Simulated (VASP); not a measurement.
# Al (Fm-3m) in VASP: single point with PBE+D4

Aim: the single point of Al with PBE+D4.

Program: VASP 6.6.1. These are calculated values, not measurements. Logs are shortened: lines on timing, memory, paths and dates and some standing lists are left out, and cuts for length are marked.

### 1 The cell of the first run

The structure is cubic, space group Fm-3m (No. 225). Conventional cell: a = 4.020 Å, b = 4.020 Å, c = 4.020 Å, α = 90.00°, β = 90.00°, γ = 90.00°. Al (site symmetry m-3m) has 12 Al at 2.84 Å within 3.7 Å.

### 2 Single point, PBE+D4

INCAR reads:

```
PREC = Accurate
ENCUT = 500
EDIFF = 1E-6
ISMEAR = 0
SIGMA = 0.1
LREAL = False
LASPH = True
NELM = 120
ALGO = Normal
ISIF = 2
LWAVE = False
LCHARG = True
GGA = PE
IVDW = 13
LELF = True
LVHAR = True
NBANDS = 8
GGA_COMPAT = False
```

KPOINTS reads:

```
regular mesh
0
Gamma
  8 8 8
```

POSCAR reads:

```
Al
1.0
    0.0000000000      2.0100000000      2.0100000000
    2.0100000000      0.0000000000      2.0100000000
    2.0100000000      2.0100000000      0.0000000000
Al
1
Direct
    0.0000000000      0.0000000000      0.0000000000
```

Potentials or basis: VASP PAW PBE potentials, release 64 (Al).

Command:

```
> cat potpaw_PBE.64/Al/POTCAR > POTCAR
> mpirun -np 1 vasp_std > vasp.out
```

OUTCAR:

```text
PREC = Accurate
   ENCUT = 500
   EDIFF = 1E-6
   ISMEAR = 0
   LREAL = False
   LASPH = True
   NELM = 120
   ISIF = 2
   GGA = PE
   IVDW = 13

 ion  position               nearest neighbor table
   1  0.000  0.000  0.000-

  LATTYP: Found a face centered cubic cell.
 ALAT       =     4.0200000000

  Lattice vectors:

 A1 = (   0.0000000000,   2.0100000000,   2.0100000000)
 A2 = (   2.0100000000,   0.0000000000,   2.0100000000)
 A3 = (   2.0100000000,   2.0100000000,   0.0000000000)

Analysis of symmetry for initial positions (statically):
=====================================================================
 Subroutine PRICEL returns:
 Original cell was already a primitive cell.

 Routine SETGRP: Setting up the symmetry group for a
 face centered cubic supercell.

 Subroutine GETGRP returns: Found 48 space group operations
 (whereof 48 operations were pure point group operations)
 out of a pool of 48 trial point group operations.

The static configuration has the point symmetry O_h .

Analysis of symmetry for dynamics (positions and initial velocities):
=====================================================================
 Subroutine PRICEL returns:
 Original cell was already a primitive cell.

 Routine SETGRP: Setting up the symmetry group for a
 face centered cubic supercell.

 Subroutine GETGRP returns: Found 48 space group operations
 (whereof 48 operations were pure point group operations)
 out of a pool of 48 trial point group operations.

The dynamic configuration has the point symmetry O_h .

 Subroutine INISYM returns: Found 48 space group operations
 (whereof 48 operations are pure point group operations),
 and found     1 'primitive' translations

----------------------------------------------------------------------------------------

                                     Primitive cell

  volume of cell :      16.2412

  direct lattice vectors                    reciprocal lattice vectors
     0.000000000  2.010000000  2.010000000    -0.248756219  0.248756219  0.248756219
     2.010000000  0.000000000  2.010000000     0.248756219 -0.248756219  0.248756219
     2.010000000  2.010000000  0.000000000     0.248756219  0.248756219 -0.248756219

  length of vectors
     2.842569260  2.842569260  2.842569260     0.430858410  0.430858410  0.430858410

  position of ions in fractional coordinates (direct lattice)
     0.000000000  0.000000000  0.000000000

  ion indices of the primitive-cell ions
   primitive index   ion index
                 1           1

----------------------------------------------------------------------------------------

 KPOINTS: regular mesh

Automatic generation of k-mesh.
 Grid dimensions read from file:
 generate k-points for:    8    8    8

 Generating k-lattice:

  Cartesian coordinates                     Fractional coordinates (reciprocal lattice)
    -0.031094527  0.031094527  0.031094527     0.125000000  0.000000000  0.000000000
     0.031094527 -0.031094527  0.031094527     0.000000000  0.125000000  0.000000000
     0.031094527  0.031094527 -0.031094527     0.000000000  0.000000000  0.125000000

  Length of vectors
     0.053857301  0.053857301  0.053857301

  Shift w.r.t. Gamma in fractional coordinates (k-lattice)
     0.000000000  0.000000000  0.000000000

 Subroutine IBZKPT returns following result:
 ===========================================

 Found     29 irreducible k-points:

 Following reciprocal coordinates:
            Coordinates               Weight
  0.000000  0.000000  0.000000      1.000000
  0.125000  0.000000  0.000000      8.000000
  0.250000  0.000000  0.000000      8.000000
  0.375000  0.000000  0.000000      8.000000
  0.500000  0.000000  0.000000      4.000000
  0.125000  0.125000  0.000000      6.000000
[... 16 lines left out ...]
  0.500000  0.250000  0.125000     48.000000
 -0.375000  0.250000  0.125000     24.000000
 [... further k-points ...]
   k-points           NKPTS =     29   k-points in BZ     NKDIM =     29   number of bands    NBANDS=      8
   number of dos      NEDOS =    301   number of ions     NIONS =      1
   total plane-waves  NPLWV =  13824
   dimension x,y,z NGX =    24 NGY =   24 NGZ =   24
   dimension x,y,z NGXF=    48 NGYF=   48 NGZF=   48
   ions per type =               1
   NGX,Y,Z   is equivalent  to a cutoff of  14.04, 14.04, 14.04 a.u.
   NGXF,Y,Z  is equivalent  to a cutoff of  28.07, 28.07, 28.07 a.u.
 SYSTEM =  unknown system
   PREC   = accura    normal or accurate (medium, high low for compatibility)
   ISTART =      0    job   : 0-new  1-cont  2-samecut
   ICHARG =      2    charge: 1-file 2-atom 10-const
   ISPIN  =      1    spin polarized calculation?
   LNONCOLLINEAR =      F non collinear calculations
   LSORBIT =      F    spin-orbit coupling
   LASPH  =      T    aspherical Exc in radial PAW
   ENCUT  =  500.0 eV  36.75 Ry    6.06 a.u.   5.18  5.18  5.18*2*pi/ulx,y,z
   NELM   =    120;   NELMIN=  2; NELMDL= -5     # of ELM steps
   EDIFF  = 0.1E-05   stopping-criterion for ELM
   LREAL  =      F    real-space projection
   EDIFFG = 0.1E-04   stopping-criterion for IOM
   NSW    =      0    number of steps for IOM
   IBRION =     -1    ionic relax: 0-MD 1-quasi-New 2-CG
   NFREE  =      0    steps in history (QN), initial steepest desc. (CG)
   ISIF   =      2    stress and relaxation
   ISYM   =      2    0-nonsym 1-usesym 2-fastsym
   POTIM  = 0.5000    time-step for ionic-motion
   TEBEG  =    0.0;   TEEND  =   0.0 temperature during run
   PSTRESS=    0.0 pullay stress
   NELECT =       3.0000    total number of electrons
   NUPDOWN=      -1.0000    fix difference up-down
   EMIN   =  10.00;   EMAX   =-10.00  energy-range for DOS
   EFERMI =   0.00;   METHOD = LEGACY
   ISMEAR =     0;   SIGMA  =   0.10  broadening in eV -4-tet -1-fermi 0-gaus
   EFERMI_NEDOS =   21; number of points for ismear=-14 and -15
   IALGO  =     38    algorithm
   IMIX   =      4    mixing-type and parameters
     AMIX     =   0.40;   BMIX     =  1.00
     AMIX_MAG =   1.60;   BMIX_MAG =  1.00
  volume/ion in A,a.u.               =      16.24       109.60
  Fermi-wavevector in a.u.,A,eV,Ry     =   0.932343  1.761873 11.827055  0.869264
  Thomas-Fermi vector in A             =   2.058931
   LORBIT       =      0    0 simple, 1 ext, 2 COOP (PROOUT), +10 PAW based schemes
   GGA     = PE    functional components
   LHFCALC =     F    Hartree Fock is set to
   AEXX    =    0.0000 exact exchange contribution
   IVDW    =    13    specifies the selected vdW correction
   LEPSILON=     F    determine dielectric tensor
   LRPA    =     F    only Hartree local field effects (RPA)
 non-spin polarized calculation
 Gauss-broadening in eV      SIGMA  =   0.10
  energy-cutoff  :      500.00
  volume of cell :       16.24
 maximum number of plane-waves:       428
 NGX is ok and might be reduce to    24

 number of electron       3.0000000 magnetization

 Free energy of the ion-electron system (eV)
  ---------------------------------------------------
  ext. energy  EPLUGINS =         0.00000000
  ---------------------------------------------------
  free energy    TOTEN  =        -3.74043461 eV

  energy without entropy =       -3.73728635  energy(sigma->0) =       -3.73886048

 E-fermi :   8.2227     XC(G=0): -10.2528

 val. band max:        7.8269931538   @ k =  -0.2500   0.3750   0.1250
 cond. band min:       8.3019136382   @ k =   0.5000   0.2500   0.1250
 fundamental gap:      0.4749204844
 Fermi energy:         8.2227284348

 k-point     1 :       0.0000    0.0000    0.0000
  band No.  band energies     occupation
      1      -3.0769      2.00000
      2      20.8750      0.00000
      3      20.8750      0.00000
      4      20.8750      0.00000
      5      22.4879      0.00000
      6      22.4879      0.00000
      7      22.4879      0.00000
      8      24.7495      0.00000

 k-point     2 :       0.1250    0.0000    0.0000
  band No.  band energies     occupation
      1      -2.6481      2.00000
      2      16.5590      0.00000
      3      19.9550      0.00000
      4      19.9550      0.00000
      5      23.0489      0.00000
      6      24.0212      0.00000
      7      24.0212      0.00000
      8      25.9788      0.00000

 k-point     3 :       0.2500    0.0000    0.0000
  band No.  band energies     occupation
      1      -1.3697      2.00000
      2      11.6391      0.00000
      3      19.1908      0.00000
      4      19.1908      0.00000
      5      22.6724      0.00000
      6      23.0785      0.00000
      7      23.0785      0.00000
      8      27.1166      0.00000

 k-point     4 :       0.3750    0.0000    0.0000
  band No.  band energies     occupation
      1       0.7356      2.00000
      2       7.2936      2.00000
      3      19.1009      0.00000
      4      19.1009      0.00000
      5      21.0656      0.00000
      6      21.0656      0.00000
      7      22.7379      0.00000
      8      25.0381      0.00000

 k-point     5 :       0.5000    0.0000    0.0000
  band No.  band energies     occupation
      1       3.5105      2.00000
      2       3.7669      2.00000
      3      19.7008      0.00000
      4      19.7008      0.00000
      5      19.7482      0.00000
      6      19.7482      0.00000
      7      23.3957      0.00000
      8      23.6566      0.00000

 k-point     6 :       0.1250    0.1250    0.0000
  band No.  band energies     occupation
      1      -2.5055      2.00000
      2      18.1854      0.00000
      3      18.1854      0.00000
      4      18.3793      0.00000
      5      21.3220      0.00000
      6      22.9332      0.00000
      7      25.9955      0.00000
      8      25.9955      0.00000

 k-point     7 :       0.2500    0.1250    0.0000
  band No.  band energies     occupation
      1      -1.5112      2.00000
      2      13.5160      0.00000
      3      17.1132      0.00000
      4      18.6199      0.00000
      5      19.9040      0.00000
      6      22.4846      0.00000
      7      26.4152      0.00000
      8      26.5688      0.00000
[... 133 lines left out ...]
 k-point    20 :      -0.3750    0.3750    0.0000
  band No.  band energies     occupation
      1       6.2527      2.00000
      2       6.7778      2.00000
      3       7.7991      2.00000
      4      14.8142      0.00000
      5      16.4591      0.00000
      6      24.0312      0.00000
      7      30.1986      0.00000
      8      30.5394      0.00000

 k-point    21 :       0.5000    0.5000    0.0000
  band No.  band energies     occupation
      1       5.2058      2.00000
      2       6.5630      2.00000
      3      13.4297      0.00000
      4      13.8366      0.00000
      5      13.8366      0.00000
      6      17.3861      0.00000
      7      33.8170      0.00000
      8      35.3444      0.00000

 k-point    22 :       0.3750    0.2500    0.1250
  band No.  band energies     occupation
      1      -0.2433      2.00000
      2      12.0387      0.00000
      3      13.4974      0.00000
      4      17.0477      0.00000
      5      20.4114      0.00000
      6      22.2802      0.00000
      7      25.2888      0.00000
      8      28.6728      0.00000

 k-point    23 :       0.5000    0.2500    0.1250
  band No.  band energies     occupation
      1       1.8437      2.00000
      2       8.3019      0.26278
      3      12.7969      0.00000
      4      14.8944      0.00000
      5      21.0701      0.00000
      6      23.1888      0.00000
      7      25.3559      0.00000
      8      29.3635      0.00000

 k-point    24 :      -0.3750    0.2500    0.1250
  band No.  band energies     occupation
      1       4.5670      2.00000
      2       4.8685      2.00000
      3      13.1658      0.00000
      4      13.7175      0.00000
      5      21.6236      0.00000
      6      22.0233      0.00000
      7      28.7123      0.00000
      8      28.9922      0.00000

 [... further k-points ...]

------------------------ aborting loop because EDIFF is reached ----------------------------------------

  DFT-D4 for vdW energy calculation

  Edisp (eV):   -0.34906

  FORCE on cell =-STRESS in cart. coord.  units (eV):
  Direction    XX          YY          ZZ          XY          YZ          ZX
  --------------------------------------------------------------------------------------
  -------------------------------------------------------------------------------------
  Total      -0.19668    -0.19668    -0.19668     0.00000     0.00000    -0.00000
  in kB     -19.40198   -19.40198   -19.40198     0.00000     0.00000    -0.00000
  external pressure =      -19.40 kB  Pullay stress =        0.00 kB

 VOLUME and BASIS-vectors are now :
 -----------------------------------------------------------------------------
  energy-cutoff  :      500.00
  volume of cell :       16.24
      direct lattice vectors                 reciprocal lattice vectors
     0.000000000  2.010000000  2.010000000    -0.248756219  0.248756219  0.248756219
     2.010000000  0.000000000  2.010000000     0.248756219 -0.248756219  0.248756219
     2.010000000  2.010000000  0.000000000     0.248756219  0.248756219 -0.248756219

 POSITION                                       TOTAL-FORCE (eV/Angst)
 -----------------------------------------------------------------------------------
      0.00000      0.00000      0.00000         0.000000      0.000000      0.000000
 -----------------------------------------------------------------------------------
    total drift:                               -0.000000     -0.000000      0.000000

  FREE ENERGIE OF THE ION-ELECTRON SYSTEM (eV)
  ---------------------------------------------------
  free  energy   TOTEN  =        -4.0894926977 eV

  energy  without entropy=       -4.0863444464  energy(sigma->0) =       -4.08791857
```

Run time: 3.9 s. Hardware: 1 thread of Intel Xeon 8481C, shared host; peak memory 0.13 GiB.

Results:

```
Free energy                : -4.0895 eV
Pressure                   : -1.9 GPa
Band gap on the k mesh     : zero (an odd number of electrons rules out a gap without spin polarisation)
Dispersion energy per atom : -0.349 eV
```

The gap in the log of VASP goes by the Fermi energy; the results here count the filled bands.